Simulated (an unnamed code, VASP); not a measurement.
**Te in VASP and in the unnamed code**

INCAR

```
PREC = Accurate ; ENCUT = 520
EDIFF = 1E-6 ; ISMEAR = -1
SIGMA = 0.1 ; LREAL = False
LASPH = True ; NELM = 80
ALGO = Normal ; ISIF = 2
LWAVE = False ; LCHARG = False
GGA = PE ; NBANDS = 13
```

Contents of KPOINTS:

```
regular mesh
0
Gamma
  10 10 10
```

POSCAR

```
Te
1.0
    0.0000000000      2.8892295274      2.8892295274
    2.8892295274      0.0000000000      2.8892295274
    2.8892295274      2.8892295274      0.0000000000
Te
2
Direct
   -0.1250000000     -0.1250000000     -0.1250000000
    0.1250000000      0.1250000000      0.1250000000
```

Input for the unnamed code:

```yaml
crystal:
  lattice:
    - [0.0, 2.8892295274, 2.8892295274]
    - [2.8892295274, 0.0, 2.8892295274]
    - [2.8892295274, 2.8892295274, 0.0]
  atoms:
    - { symbol: Te, position: [-0.125, -0.125, -0.125] }
    - { symbol: Te, position: [0.125, 0.125, 0.125] }
kpoints:
  mp_grid: { grid: [10, 10, 10] }
scf:
  occupations: { method: fermi_dirac, width: 0.1 }
hamiltonian:
  xc: pbe
  pseudopotentials: { kind: all_electron, lapw: { basis_error: 0.001 } }
output:
  forces: true
  stress: true
  eigenvalues: true
  populations: true
```

Change from the starting cell: volume scaled by 0.52, LAPW.

Alike in both runs: task single point; functional PBE; k mesh 10 × 10 × 10; occupations fermi-dirac, width 0.1 eV; no spin polarisation.

|  | VASP | unnamed code |
| --- | --- | --- |
| version | VASP 6.6.1 | unnamed code |
| potentials or method | VASP PAW PBE potentials, release 64 (Te), cutoff 520 eV | all-electron LAPW, scalar-relativistic |

|  | VASP | unnamed code | unnamed code less VASP |
| --- | --- | --- | --- |
| pressure (GPa) | 70.5 | 69.7 | -0.81 |

Both programs put the cell under a high pressure, so it lies far from rest at this level. The unnamed code ran all-electron here, and VASP with PAW potentials.

Neither program's run includes spin-orbit coupling. Noted on VASP's run: the cell as given lies far from equilibrium.

Run times:

- unnamed code: 8.8 s of wall time on 1 thread of an Intel Xeon 6975P-C (Granite Rapids), started by `dft run input.yaml --threads 1 --pin off --max-ram 2048MiB --backend cpu --events-out ev --progress --plain --runs-dir out`.

Each time is that of a single run on a shared host, so it is rough. A run may also have computed things that aren't shown. The unnamed code was a development build.
